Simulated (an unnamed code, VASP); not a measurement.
**Ca in VASP and in the unnamed code**

```xyz
1
Lattice="0.0000 2.7835 2.7835 2.7835 0.0000 2.7835 2.7835 2.7835 0.0000" Properties=species:S:1:pos:R:3 pbc="T T T"
Ca    0.0000    0.0000    0.0000
```

Alike in both runs: task single point; functional r2SCAN; k mesh 10 × 10 × 10; occupations methfessel-paxton of order 1, width 1 eV; no spin polarisation.

|  | VASP | unnamed code |
| --- | --- | --- |
| version | VASP 6.6.1 | unnamed code |
| potentials or method | VASP PAW PBE potentials, release 64 (Ca_sv) | plane waves (500 eV) with PAW, scalar-relativistic |
| plane-wave cutoff (eV) | 520 | 500 |
| valence electrons in the cell | 10 | 10 |

```tsv
	VASP	unnamed code	unnamed code less VASP
pressure (GPa)	0.0	0.0	-0.05
```

VASP's potentials were made for PBE, not for r2SCAN.

Run times:

- unnamed code: 2.1 s of wall time on 2 threads of an Arm Neoverse V1, started by `dft run input.yaml --threads 2 --pin off --max-ram 5120MiB --backend cpu --events-out ev --progress --plain --runs-dir out`.

Each time is that of a single run on a shared host, so it is rough. A time includes anything else that the run computed. The unnamed code was a development build.
